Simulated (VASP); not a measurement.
Input of a VASP 6.6.1 run:

INCAR

```
SYSTEM = InGaSeS4
  PREC = Accurate
  ENCUT = 500
  EDIFF = 1E-6
  ISMEAR = 0
  SIGMA = 0.15
  LREAL = .False.
  LASPH = .True.
  NELM = 120
  ALGO = Normal
  ISIF = 2
  LWAVE = .False.
  LCHARG = .False.
  GGA = PE
  NBANDS = 37
  GGA_COMPAT = .False.
```

KPOINTS

```
Automatic mesh
0
Gamma
  3 3 3
  0 0 0
```

Contents of POSCAR:

```
InGaSeS4
1.0
   -2.5515225332      4.8135303429      4.3292423414
    2.5515225332     -4.8135303429      4.3292423414
    2.5515225332      4.8135303429     -4.3292423414
In Ga Se S
1 1 1 4
Direct
    0.5000000000      0.5000000000      0.0000000000
    0.0000000000      0.5000000000      0.5000000000
    0.5000000000      0.0000000000      0.5000000000
    0.6650994016      0.3717454651      0.2933539365
    0.9216084714      0.6282545349      0.2933539365
    0.0783915286      0.3717454651      0.7066460635
    0.3349005984      0.6282545349      0.7066460635
```

Potentials or basis: VASP PAW PBE potentials, release 64 (In_d, Ga_d, Se, S).

Command:

```console
$ cat potpaw_PBE.64/In_d/POTCAR potpaw_PBE.64/Ga_d/POTCAR potpaw_PBE.64/Se/POTCAR potpaw_PBE.64/S/POTCAR > POTCAR
$ mpirun -np 1 vasp_std > vasp.out
```

Q: Predict the band gap on the k mesh.

A: Zero (bands 28 and 29 overlap by 0.02 eV).

Q: What does it give for the largest force?

A: 0.086 eV/Å.

Q: Estimate the pressure.

A: 0.0 GPa.

Forces on the atoms (eV/Å):
```
In   0.000  0.000  0.000
Ga   0.000  0.000  0.000
Se   0.000  0.000  0.000
S    0.000  0.029  0.081
S    0.000  0.029 -0.081
S    0.000 -0.029  0.081
S    0.000 -0.029 -0.081
```

Caveat: the k points lie up to 0.46 Å⁻¹ apart; spin-orbit coupling is left out, which moves the levels of the heavy elements.

Time and hardware: the PBE single point behind this (7 atoms in its input) took 84 s of wall time on one MPI rank of Intel Xeon 8481C. The host was shared with other jobs.
